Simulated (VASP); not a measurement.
MgO, 4 atoms in the cell. Symmetry: Cmc2_1, No. 36, orthorhombic system. The conventional cell has a = 3.222 Å, b = 5.695 Å, c = 5.034 Å, α = 90.00°, β = 90.00°, γ = 90.00°. Within 2.6 Å of Mg (site symmetry m) lie 4 O at 1.96 to 1.97 Å. Within 2.6 Å of O (site symmetry m) lie 4 Mg at 1.96 to 1.97 Å.  This cell differs from its parent crystal: uniaxial x strain -2.0%.

```yaml
Program: VASP 6.6.1
Task: single point
Functional: r2SCAN
Potentials_or_basis: VASP PAW PBE potentials, release 64 (Mg, O)
Cutoff: 520 eV
k_mesh: 12 × 12 × 6
Occupations: gaussian, width 0.01 eV
Spin: no spin polarisation
Dipole_correction: no
Further_INCAR_settings: ALGO = Normal; EDIFF = 1e-06; NBANDS = 16
```

Potentials or basis: VASP PAW PBE potentials, release 64 (Mg, O).

Run with:

```bash
$ cat potpaw_PBE.64/Mg/POTCAR potpaw_PBE.64/O/POTCAR > POTCAR
$ cp INCAR.step1 INCAR
$ mpirun -np 1 vasp_std > vasp.out
$ cp INCAR.step2 INCAR
$ mpirun -np 1 vasp_std > vasp.out
```

Hardware: 1 thread of AMD EPYC 7R13 Processor (Zen 3), on a shared host.

**Question.** How long does it take, and how much memory?

**Answer.** It took 5.2 min on 1 thread of AMD EPYC 7R13 Processor (Zen 3), with other jobs on the host, peak memory 0.22 GiB. Counts: k points 172.
